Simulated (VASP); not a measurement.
# MgSe: single point with PBEsol

The system is MgSe.

```
Mg Se
1.0
     0.00000    2.99822    2.92510
     2.99822    0.00000    2.92510
     2.99822    2.99822    0.00000
Mg Se
1 1
Direct
  0.00000 0.00000 0.00000
  0.25000 0.25000 0.25000
```

This cell differs from its parent crystal: strained cell.

| Item | Value |
| --- | --- |
| Program | VASP 6.6.1 |
| Task | single point |
| Functional | PBEsol |
| Potentials or basis | VASP PAW PBE potentials, release 64 (Mg, Se) |
| Cutoff | 600 eV |
| k mesh | 6 × 6 × 6 |
| Occupations | gaussian, width 0.02 eV |
| Spin | no spin polarisation |

| Quantity | Value |
| --- | --- |
| Pressure | -0.3 GPa |
| Band gap on the k mesh | 2.45 eV |

Stress tensor (GPa, compression positive):
```
-0.39  0.00  0.00
 0.00 -0.39  0.00
 0.00  0.00  0.00
```

Levels at points of the mesh, in eV from the valence-band top:
```tsv
k point	band 1	band 2	band 3	band 4	band 5	band 6	band 7	band 8
(0.00, 0.00, 0.00)	-11.67	-0.06	-0.06	0.00	2.45	7.01	7.01	7.02
(0.50, 0.00, 0.00)	-11.11	-3.29	-0.47	-0.35	4.08	6.70	6.93	7.97
(0.50, 0.50, 0.00)	-10.90	-2.93	-1.24	-1.24	3.21	4.65	10.71	11.06
(0.50, 0.00, 0.50)	-10.93	-3.04	-1.13	-1.12	3.26	4.83	10.45	10.91
```

Wall time 14 s on 1 thread of AMD EPYC 9R45 96-Core Processor (Zen 5), with other jobs on the host, peak memory 0.18 GiB.

Caveat: the cell differs from its parent crystal (strained cell); the PAW data sets were made with another functional, which shifts forces and pressure a little.
